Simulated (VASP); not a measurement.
# CoPtO2 in VASP: further runs

The runs below take CoPtO2 through single point, with PBEsol.

All numbers are computed with VASP 6.6.1; they aren't measurements. Logs are shortened: lines on timing, memory, paths and dates and some standing lists are left out, and cuts for length are marked.

### Step 1. The cell of the first run

It takes space group R-3m (No. 166, trigonal). The conventional cell has a = 2.810 Å, b = 2.810 Å, c = 17.697 Å, α = 90.00°, β = 90.00°, γ = 120.00°. Within 2.5 Å of Co (site symmetry -3m) lie 6 O at 1.89 Å. Pt (site symmetry -3m) has 2 O at 1.99 Å within 2.6 Å. Within 2.6 Å of O (site symmetry 3m) lie 3 Co at 1.89 Å and 1 Pt at 1.99 Å and 3 O at 2.52 Å.

### Step 2. Single point, PBEsol

File INCAR:

```
PREC = Accurate
ENCUT = 520
EDIFF = 1E-6
ISMEAR = 0
SIGMA = 0.1
LREAL = False
LASPH = True
NELM = 80
ALGO = Normal
ISIF = 2
LWAVE = False
LCHARG = True
GGA = PS
LELF = True
LVHAR = True
NBANDS = 24
```

File KPOINTS:

```
Automatic mesh
0
Gamma
  18 18 18
```

File POSCAR:

```
CoPtO2
1.0
    1.4050915611      0.8112299910      5.8988731693
   -1.4050915611      0.8112299910      5.8988731693
    0.0000000000     -1.6224599821      5.8988731693
Co Pt O
1 1 2
Direct
    0.5000000000      0.5000000000      0.5000000000
    0.0000000000      0.0000000000      0.0000000000
    0.8877632707      0.8877632707      0.8877632707
    0.1122367293      0.1122367293      0.1122367293
```

Potentials or basis: VASP PAW PBE potentials, release 64 (Co, Pt, O).

Command:

```console
$ cat potpaw_PBE.64/Co/POTCAR potpaw_PBE.64/Pt/POTCAR potpaw_PBE.64/O/POTCAR > POTCAR
$ mpirun -np 1 vasp_std > vasp.out
```

OUTCAR:

```text
PREC = Accurate
   ENCUT = 520
   EDIFF = 1E-6
   ISMEAR = 0
   LREAL = False
   LASPH = True
   NELM = 80
   ISIF = 2
   GGA = PS

 ion  position               nearest neighbor table
   1  0.500  0.500  0.500-   4 1.89   3 1.89   4 1.89   4 1.89   3 1.89   3 1.89
   2  0.000  0.000  0.000-   3 1.99   4 1.99
   3  0.888  0.888  0.888-   1 1.89   1 1.89   1 1.89   2 1.99
   4  0.112  0.112  0.112-   1 1.89   1 1.89   1 1.89   2 1.99

  LATTYP: Found a trigonal (rhomboedric) cell.
 ALAT       =     6.1179311095
 COS(alpha) =     0.8945054359

  Lattice vectors:

 A1 = (   1.4050915611,   0.8112299910,   5.8988731693)
 A2 = (  -1.4050915611,   0.8112299910,   5.8988731693)
 A3 = (   0.0000000000,  -1.6224599821,   5.8988731693)

Analysis of symmetry for initial positions (statically):
=====================================================================
 Subroutine PRICEL returns:
 Original cell was already a primitive cell.

 Routine SETGRP: Setting up the symmetry group for a
 trigonal (rhombohedral) supercell.

 Subroutine GETGRP returns: Found 12 space group operations
 (whereof 12 operations were pure point group operations)
 out of a pool of 12 trial point group operations.

The static configuration has the point symmetry D_3d.

Analysis of symmetry for dynamics (positions and initial velocities):
=====================================================================
 Subroutine PRICEL returns:
 Original cell was already a primitive cell.

 Routine SETGRP: Setting up the symmetry group for a
 trigonal (rhombohedral) supercell.

 Subroutine GETGRP returns: Found 12 space group operations
 (whereof 12 operations were pure point group operations)
 out of a pool of 12 trial point group operations.

The dynamic configuration has the point symmetry D_3d.

 Subroutine INISYM returns: Found 12 space group operations
 (whereof 12 operations are pure point group operations),
 and found     1 'primitive' translations

----------------------------------------------------------------------------------------

                                     Primitive cell

  volume of cell :      40.3431

  direct lattice vectors                    reciprocal lattice vectors
[... 87 lines left out ...]
   LSORBIT =      F    spin-orbit coupling
   LASPH  =      T    aspherical Exc in radial PAW
   ENCUT  =  520.0 eV  38.22 Ry    6.18 a.u.  11.38 11.38 11.38*2*pi/ulx,y,z
   NELM   =     80;   NELMIN=  2; NELMDL= -5     # of ELM steps
   EDIFF  = 0.1E-05   stopping-criterion for ELM
   LREAL  =      F    real-space projection
   EDIFFG = 0.1E-04   stopping-criterion for IOM
   NSW    =      0    number of steps for IOM
   IBRION =     -1    ionic relax: 0-MD 1-quasi-New 2-CG
   NFREE  =      0    steps in history (QN), initial steepest desc. (CG)
   ISIF   =      2    stress and relaxation
   ISYM   =      2    0-nonsym 1-usesym 2-fastsym
   POTIM  = 0.5000    time-step for ionic-motion
   TEBEG  =    0.0;   TEEND  =   0.0 temperature during run
   PSTRESS=    0.0 pullay stress
   NELECT =      31.0000    total number of electrons
   NUPDOWN=      -1.0000    fix difference up-down
   EMIN   =  10.00;   EMAX   =-10.00  energy-range for DOS
   EFERMI =   0.00;   METHOD = LEGACY
   ISMEAR =     0;   SIGMA  =   0.10  broadening in eV -4-tet -1-fermi 0-gaus
   EFERMI_NEDOS =   21; number of points for ismear=-14 and -15
   IALGO  =     38    algorithm
   IMIX   =      4    mixing-type and parameters
     AMIX     =   0.40;   BMIX     =  1.00
     AMIX_MAG =   1.60;   BMIX_MAG =  1.00
  volume/ion in A,a.u.               =      10.09        68.06
  Fermi-wavevector in a.u.,A,eV,Ry     =   1.499475  2.833596 30.591663  2.248424
  Thomas-Fermi vector in A             =   2.611100
   LORBIT       =      0    0 simple, 1 ext, 2 COOP (PROOUT), +10 PAW based schemes
   GGA     = PS    functional components
   LHFCALC =     F    Hartree Fock is set to
   AEXX    =    0.0000 exact exchange contribution
   IVDW    =     0    specifies the selected vdW correction
   LEPSILON=     F    determine dielectric tensor
   LRPA    =     F    only Hartree local field effects (RPA)
 non-spin polarized calculation
 Gauss-broadening in eV      SIGMA  =   0.10
  energy-cutoff  :      520.00
  volume of cell :       40.34
 maximum number of plane-waves:      1102
 NGX is ok and might be reduce to    48
   NGX = 23   NGY = 23   NGZ = 23

 number of electron      31.0000003 magnetization

 Free energy of the ion-electron system (eV)
  ---------------------------------------------------
  ext. energy  EPLUGINS =         0.00000000
  ---------------------------------------------------
  free energy    TOTEN  =       -28.74559067 eV

  energy without entropy =      -28.74243769  energy(sigma->0) =      -28.74401418

 E-fermi :   8.8489     XC(G=0): -13.0324

 val. band max:        8.8015278134   @ k =  -0.3333  -0.3333   0.1111
 cond. band min:       8.9336927599   @ k =  -0.2778  -0.2778   0.2222
 fundamental gap:      0.1321649466
 Fermi energy:         8.8489298979

 k-point     1 :       0.0000    0.0000    0.0000
  band No.  band energies     occupation
      1     -12.8987      2.00000
      2     -10.8906      2.00000
      3      -1.0783      2.00000
      4       1.6233      2.00000
      5       2.1387      2.00000
      6       2.1387      2.00000
[... 637 lines left out ...]
     23      22.5185      0.00000
     24      23.1225      0.00000

 [... further k-points ...]

------------------------ aborting loop because EDIFF is reached ----------------------------------------

  FORCE on cell =-STRESS in cart. coord.  units (eV):
  Direction    XX          YY          ZZ          XY          YZ          ZX
  --------------------------------------------------------------------------------------
  -------------------------------------------------------------------------------------
  Total       -0.0232589     -0.0232589      0.1668875      0.0000000     -0.0000000     -0.0000000
  in kB       -0.9236979     -0.9236979      6.6277415      0.0000000     -0.0000000     -0.0000000
  external PRESSURE =       1.5934486 kB  Pullay stress =       0.0000000 kB

 VOLUME and BASIS-vectors are now :
 -----------------------------------------------------------------------------
  energy-cutoff  :      520.00
  volume of cell :       40.34
      direct lattice vectors                 reciprocal lattice vectors
     1.405091561  0.811229991  5.898873169     0.355848696  0.205449341  0.056507968
    -1.405091561  0.811229991  5.898873169    -0.355848696  0.205449341  0.056507968
     0.000000000 -1.622459982  5.898873169     0.000000000 -0.410898681  0.056507967

 POSITION                                       TOTAL-FORCE (eV/Angst)
 -----------------------------------------------------------------------------------
      0.00000     -0.00000      8.84831         0.000000      0.000000     -0.000000
      0.00000      0.00000      0.00000         0.000000      0.000000      0.000000
      0.00000     -0.00000     15.71041         0.000000      0.000000     -0.007010
      0.00000     -0.00000      1.98621         0.000000     -0.000000      0.007010
 -----------------------------------------------------------------------------------
    total drift:                               -0.000000     -0.000000      0.000000

  FREE ENERGIE OF THE ION-ELECTRON SYSTEM (eV)
  ---------------------------------------------------
  free  energy   TOTEN  =       -28.7455906732 eV

  energy  without entropy=      -28.7424376923  energy(sigma->0) =      -28.74401418
```

stdout:

```text
POSCAR found type information on POSCAR CoPtO
 POSCAR found :  3 types and       4 ions
 scaLAPACK will be used
 -----------------------------------------------------------------------------
|                                                                             |
|                                                                             |
|     You enforced a specific xc type in the INCAR file but a different       |
|     I HOPE YOU KNOW WHAT YOU ARE DOING!                                     |
|                                                                             |
 -----------------------------------------------------------------------------

 LDA part: xc-table for (Slater+PW92), standard interpolation
 POSCAR, INCAR and KPOINTS ok, starting setup
 FFT: planning ... GRIDC
 FFT: planning ... GRID_SOFT
 FFT: planning ... GRID
 WAVECAR not read
 entering main loop
```

Run time: 40 min. Hardware: 1 thread of Intel Xeon Platinum 8488C (Sapphire Rapids), shared host; peak memory 0.79 GiB.

What came out:

- Free energy: -28.7456 eV
- Pressure: 0.2 GPa
- Largest force: 0.007 eV/Å
- Band gap on the k mesh: zero (an odd number of electrons rules out a gap without spin polarisation)

Forces on the atoms (eV/Å):
```
Co   0.000  0.000  0.000
Pt   0.000  0.000  0.000
O    0.000  0.000 -0.007
O    0.000  0.000  0.007
```

Levels at points of the mesh, in eV from the Fermi level:
```
           k point  band 12  band 13  band 14  band 15  band 16  band 17  band 18  band 19  band 20  band 21
(0.00, 0.00, 0.00)    -1.94    -1.94    -1.64    -1.64    -1.50     1.90     1.90     2.87     5.42     9.07
(0.50, 0.00, 0.00)    -1.44    -1.21    -0.96     0.08     1.04     1.31     1.36     2.43     7.19     9.90
(0.50, 0.50, 0.00)    -1.85    -1.20    -1.00     0.08     0.17     1.77     2.28     2.43     7.90     8.90
(0.50, 0.50, 0.50)    -1.87    -1.87    -0.83    -0.71    -0.71     1.43     1.43     4.08     4.46     8.59
```

Caveat: the PAW data sets were made with another functional, which shifts forces and pressure a little; spin-orbit coupling is left out, which moves the levels of the heavy elements; an odd number of electrons without spin polarisation forces a metal; a magnetic or distorted state may lie lower; the run has no spin polarisation; semilocal functionals often make such compounds metallic where correlation or magnetic order opens a gap, which also shifts bond lengths. With open d or f shells a metallic result of PBEsol can be an artefact of self-interaction; +U or a hybrid may open a gap.

### Step 3. Single point, PBEsol

File INCAR:

```
SYSTEM = CoPtO2
PREC = Accurate
ENCUT = 520
EDIFF = 1E-6
ISMEAR = 0
SIGMA = 0.1
LREAL = .FALSE.
LASPH = .TRUE.
NELM = 100
ALGO = Normal
ISIF = 2
LWAVE = .FALSE.
LCHARG = .FALSE.
GGA = PS
ISYM = 0
NBANDS = 24
```

File KPOINTS:

```
Automatic mesh
0
G
  12 12 6
  0 0 0
```

File POSCAR:

```
CoPtO2
1.0
    2.8101831225      0.0000000000      0.0000000000
   -1.4050915612      2.4336899733      0.0000000000
    1.4050915612      0.8112299911      5.8988731690
Co Pt O
1 1 2
Direct
    0.0000000000      0.5000000000      0.5000000000
    0.0000000000      0.0000000000      0.0000000000
    0.2244734586      0.1122367293      0.6632898121
    0.7755265414      0.8877632707      0.3367101879
```

Potentials or basis: VASP PAW PBE potentials, release 64 (Co, Pt, O).

Command:

```console
$ cat potpaw_PBE.64/Co/POTCAR potpaw_PBE.64/Pt/POTCAR potpaw_PBE.64/O/POTCAR > POTCAR
$ mpirun -np 1 vasp_std > vasp.out
```

OUTCAR:

```text
SYSTEM = CoPtO2
   PREC = Accurate
   ENCUT = 520
   EDIFF = 1E-6
   ISMEAR = 0
   LREAL = .FALSE.
   LASPH = .TRUE.
   NELM = 100
   ISIF = 2
   GGA = PS
   ISYM = 0

 ion  position               nearest neighbor table
   1  0.000  0.500  0.500-   3 1.89   4 1.89   4 1.89   3 1.89   4 1.89   3 1.89
   2  0.000  0.000  0.000-   3 1.99   4 1.99
   3  0.224  0.112  0.663-   1 1.89   1 1.89   1 1.89   2 1.99
   4  0.776  0.888  0.337-   1 1.89   1 1.89   1 1.89   2 1.99

IMPORTANT INFORMATION: All symmetrisations will be switched off!
[... 832 lines left out ...]
  --------------------------------------------------------------------------------------
  -------------------------------------------------------------------------------------
  Total       -0.0878471     -0.0882532      0.4939341      0.0003445     -0.0000792     -0.0001373
  in kB       -3.4887450     -3.5048730     19.6160101      0.0136833     -0.0031459     -0.0054540
  external PRESSURE =       4.2074640 kB  Pullay stress =       0.0000000 kB

 VOLUME and BASIS-vectors are now :
 -----------------------------------------------------------------------------
  energy-cutoff  :      520.00
  volume of cell :       40.34
      direct lattice vectors                 reciprocal lattice vectors
     2.810183122  0.000000000  0.000000000     0.355848696  0.205449340 -0.113015935
    -1.405091561  2.433689973  0.000000000     0.000000000  0.410898681 -0.056507968
     1.405091561  0.811229991  5.898873169     0.000000000  0.000000000  0.169523903

 POSITION                                       TOTAL-FORCE (eV/Angst)
 -----------------------------------------------------------------------------------
      0.00000      1.62246      2.94944        -0.000000     -0.000000     -0.000027
      0.00000      0.00000      0.00000         0.000000      0.000000      0.000075
      1.40509      0.81123      3.91266        -0.000227     -0.000132     -0.052332
      1.40509      2.43369      1.98621         0.000227      0.000131      0.052283
 -----------------------------------------------------------------------------------
    total drift:                                0.000001      0.000001     -0.000239

  FREE ENERGIE OF THE ION-ELECTRON SYSTEM (eV)
  ---------------------------------------------------
  free  energy   TOTEN  =       -28.7244593412 eV

  energy  without entropy=      -28.7181843542  energy(sigma->0) =      -28.72132185
```

stdout:

```text
POSCAR found type information on POSCAR CoPtO
 POSCAR found :  3 types and       4 ions
 scaLAPACK will be used
 -----------------------------------------------------------------------------
|                                                                             |
|                                                                             |
|     You enforced a specific xc type in the INCAR file but a different       |
[... 22 lines left out ...]
 -----------------------------------------------------------------------------

 POSCAR, INCAR and KPOINTS ok, starting setup
 FFT: planning ... GRIDC
 FFT: planning ... GRID_SOFT
 FFT: planning ... GRID
 WAVECAR not read
 entering main loop
```

Run time: 13 min. Hardware: 1 thread of Intel Xeon 8259CL, shared host; peak memory 0.53 GiB.

Results:

```yaml
Free_energy: -28.7245 eV
Pressure: 0.4 GPa
Largest_force: 0.052 eV/Å
Band_gap_on_the_k_mesh: zero (an odd number of electrons rules out a gap without spin polarisation)
```

Forces on the atoms (eV/Å):
```
Co   0.000  0.000  0.000
Pt   0.000  0.000  0.000
O    0.000  0.000 -0.052
O    0.000  0.000  0.052
```

Caveat: the PAW data sets were made with another functional, which shifts forces and pressure a little; spin-orbit coupling is left out, which moves the levels of the heavy elements; an odd number of electrons without spin polarisation forces a metal; a magnetic or distorted state may lie lower; the run has no spin polarisation; semilocal functionals often make such compounds metallic where correlation or magnetic order opens a gap, which also shifts bond lengths. Spin polarisation is off, so any magnetic state and its effect on volume and gap are missing.

### Step 4. Single point, PBEsol (shear of c along a, cell held: +4.0 %, then relaxed in part)

File INCAR:

```
PREC     = Accurate       # precision mode
ENCUT    = 520            # plane-wave cutoff, eV
EDIFF    = 1E-6           # SCF threshold, eV
ISMEAR   = 0              # smearing method
SIGMA    = 0.1            # smearing width, eV
LREAL    = F              # projectors in reciprocal space
LASPH    = T              # aspherical terms in the spheres
NELM     = 60             # most SCF steps
ALGO     = Normal         # electronic algorithm
ISIF     = 2              # what is computed and relaxed
LWAVE    = F              # write WAVECAR
LCHARG   = F              # write CHGCAR
GGA      = PS             # functional
NBANDS   = 58             # bands
```

File KPOINTS:

```
regular mesh
0
Gamma
  12 12 2
```

File POSCAR:

```
CoPtO2
1.0
    2.8101831228      0.0000000000      0.0000000000
   -1.4050915614      2.4336899736      0.0000000000
    0.7078647803      0.0000000000     17.6966195064
Co Pt O
3 3 6
Direct
    0.6666666667      0.3333333333      0.8333333333
    0.3333333333      0.6666666667      0.1666666667
    0.0000000000      0.0000000000      0.5000000000
    0.0000000000      0.0000000000      0.0000000000
    0.6666666667      0.3333333333      0.3333333333
    0.3333333333      0.6666666667      0.6666666667
   -0.0096414168     -0.0000327041      0.8877331321
    0.3429747501      0.6666993708      0.7789335345
    0.6570252499      0.3333006292      0.2210664655
    0.0096414168      0.0000327041      0.1122668679
    0.3236919166      0.6666339626      0.5543997988
    0.6763080834      0.3333660374      0.4456002012
```

Command:

```console
$ cat potpaw_PBE.64/Co/POTCAR potpaw_PBE.64/Pt/POTCAR potpaw_PBE.64/O/POTCAR > POTCAR
$ mpirun -np 1 vasp_std > vasp.out
```

Wall time 13 min (1 thread of Intel Xeon 6975P-C (Granite Rapids), shared host); peak memory 0.86 GiB.

The run converged. Its results:

```
Free energy            : -86.1250 eV
Pressure               : 0.3 GPa
Largest force          : 0.010 eV/Å
Band gap on the k mesh : zero (an odd number of electrons rules out a gap without spin polarisation)
```

Forces in eV/Å, atoms in the order of the input:
```
Co   0.000  0.000  0.000
Co   0.000  0.000  0.000
Co   0.000  0.000  0.000
Pt   0.000  0.000  0.000
Pt   0.000  0.000  0.000
Pt   0.000  0.000  0.000
O   -0.003 -0.002 -0.009
O    0.003  0.002  0.009
O   -0.003 -0.002 -0.009
O    0.003  0.002  0.009
O   -0.003 -0.002 -0.009
O    0.003  0.002  0.009
```

Stress tensor (GPa, compression positive):
```
-0.35  0.37 -3.25
 0.37 -0.32 -0.02
-3.25 -0.02  1.52
```

Levels at points of the mesh, in eV from the Fermi level:
```tsv
k point	band 44	band 45	band 46	band 47	band 48	band 49
(0.00, 0.00, 0.00)	-1.11	-1.07	-1.07	-0.98	-0.98	1.48
(0.50, 0.00, 0.00)	-0.07	-0.07	0.15	0.60	0.60	1.34
(0.50, 0.50, 0.00)	-0.07	-0.07	0.04	0.53	0.53	1.41
(0.00, 0.50, 0.00)	-0.07	-0.07	0.10	0.57	0.57	1.38
(0.00, 0.00, 0.50)	-1.30	-1.30	-0.89	-0.86	-0.84	1.34
(0.50, 0.00, 0.50)	-0.07	-0.07	0.27	0.27	0.96	1.22
(0.50, 0.50, 0.50)	-0.08	-0.07	0.16	0.16	0.99	1.19
(0.00, 0.50, 0.50)	-0.07	-0.07	0.21	0.21	0.98	1.23
```

Caveat: the cell differs from its parent crystal (shear of c along a, cell held: +4.0 %, then relaxed in part); the PAW data sets were made with another functional, which shifts forces and pressure a little; spin-orbit coupling is left out, which moves the levels of the heavy elements; an odd number of electrons without spin polarisation forces a metal; a magnetic or distorted state may lie lower; the run has no spin polarisation; semilocal functionals often make such compounds metallic where correlation or magnetic order opens a gap, which also shifts bond lengths. Spin polarisation is off, so any magnetic state and its effect on volume and gap are missing.

### Step 5. The runs side by side

| cell | k mesh | gap on the mesh (eV) | pressure (GPa) | largest force (eV/Å) |
| --- | --- | --- | --- | --- |
| a = 6.118 Å, angles 26.6°, 4 atoms, atomic positions A | 18 × 18 × 18 | none | 0.2 | 0.01 |
| a = 2.810, b = 2.810, c = 6.118 Å, angles 90.0, 76.7, 120.0°, 4 atoms, atomic positions A | 12 × 12 × 6 | none | 0.4 | 0.05 |
| a = 2.810, b = 2.810, c = 17.711 Å, angles 91.1, 87.7, 120.0°, 12 atoms, atomic positions B | 12 × 12 × 2 | none | 0.3 | 0.01 |

Alike in all rows: task single point; level PBEsol; potentials or basis VASP PAW PBE potentials, release 64 (Co, Pt, O); no spin polarisation; cutoff (eV) 520; smearing gaussian 0.1 eV.

Caveats: the PAW data sets were made with another functional, which shifts forces and pressure a little; spin-orbit coupling is left out, which moves the levels of the heavy elements; an odd number of electrons without spin polarisation forces a metal; a magnetic or distorted state may lie lower; the run has no spin polarisation; semilocal functionals often make such compounds metallic where correlation or magnetic order opens a gap, which also shifts bond lengths.

Total energies depend on the potentials used, so only differences within one code and one set of settings carry meaning.

The gap in the log of VASP goes by the Fermi energy; the results here count the filled bands.